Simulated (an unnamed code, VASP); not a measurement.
## Be in VASP and in the unnamed code

Contents of INCAR:

```
SYSTEM = Be
ALGO     = Fast           ! electronic algorithm
EDIFF    = 1E-6           ! SCF threshold, eV
ENCUT    = 520            ! plane-wave cutoff, eV
GGA      = PE             ! functional
ISIF     = 2              ! what is computed and relaxed
ISMEAR   = 0              ! smearing method
LASPH    = .TRUE.         ! aspherical terms in the spheres
LCHARG   = .FALSE.        ! write CHGCAR
LREAL    = .FALSE.        ! projectors in reciprocal space
LWAVE    = .FALSE.        ! write WAVECAR
NBANDS   = 18             ! bands
NELM     = 100            ! most SCF steps
PREC     = Accurate       ! precision mode
SIGMA    = 0.1            ! smearing width, eV
```

Contents of KPOINTS:

```
k-points
0
G
  10 6 4
  0 0 0
```

POSCAR

```
Be
1.0
    1.0975596849     -1.9010291386      0.0000000000
   -3.2926790548     -1.9010291386      0.0000000000
    0.0000000000      0.0000000000     -8.4742376701
Be
8
Direct
    0.5000000000      0.8333333333      0.8926226884
    1.0000000000      0.3333333333      0.8926226884
    1.0000000000      0.6666666667      0.3926226884
    0.5000000000      0.1666666667      0.3926226884
    0.5000000000      0.8333333333      0.6073773116
    1.0000000000      0.3333333333      0.6073773116
    1.0000000000      0.6666666667      0.1073773116
    0.5000000000      0.1666666667      0.1073773116
```

Input for the unnamed code:

```yaml
crystal:
  lattice:
    - [1.0975596849, -1.9010291386, 0.0]
    - [-3.2926790548, -1.9010291386, 0.0]
    - [0.0, 0.0, -8.4742376701]
  atoms:
    - { symbol: Be, position: [0.5, 0.8333333333, 0.8926226884] }
    - { symbol: Be, position: [1.0, 0.3333333333, 0.8926226884] }
    - { symbol: Be, position: [1.0, 0.6666666667, 0.3926226884] }
    - { symbol: Be, position: [0.5, 0.1666666667, 0.3926226884] }
    - { symbol: Be, position: [0.5, 0.8333333333, 0.6073773116] }
    - { symbol: Be, position: [1.0, 0.3333333333, 0.6073773116] }
    - { symbol: Be, position: [1.0, 0.6666666667, 0.1073773116] }
    - { symbol: Be, position: [0.5, 0.1666666667, 0.1073773116] }
basis:
  ecutwfc: 420
kpoints:
  mp_grid: { grid: [10, 6, 4] }
hamiltonian:
  xc: pbe
scf:
  occupations: { method: gaussian, width: 0.1 }
output:
  forces: true
  stress: true
  eigenvalues: true
```

Alike in both runs: task single point; functional PBE; k mesh 10 × 6 × 4; occupations gaussian, width 0.1 eV; no spin polarisation.

```csv
,VASP,unnamed code
version,VASP 6.6.1,unnamed code
potentials or method,"VASP PAW PBE potentials, release 64 (Be)","scalar-relativistic, plane waves, PAW"
plane-wave cutoff (eV),520,420
valence electrons in the cell,16,16
```

|  | VASP | unnamed code | unnamed code less VASP |
| --- | --- | --- | --- |
| gap on the k mesh at the Fermi level (eV) | none | none | - |
| pressure (GPa) | 0.3 | 0.2 | -0.15 |
| traceless stress, the component that is largest in VASP (GPa) | 0.40 | 0.40 | -0.002 |
| rms of the force components (eV/Å) | 0.017 | 0.021 | +0.0050 |

Atom by atom the forces differ by 0.005 eV/Å (rms over components). A gap of «none» marks a metal or a gap that the smearing closes. The functional is the same, so the differences come from potentials, cutoffs and numerics.
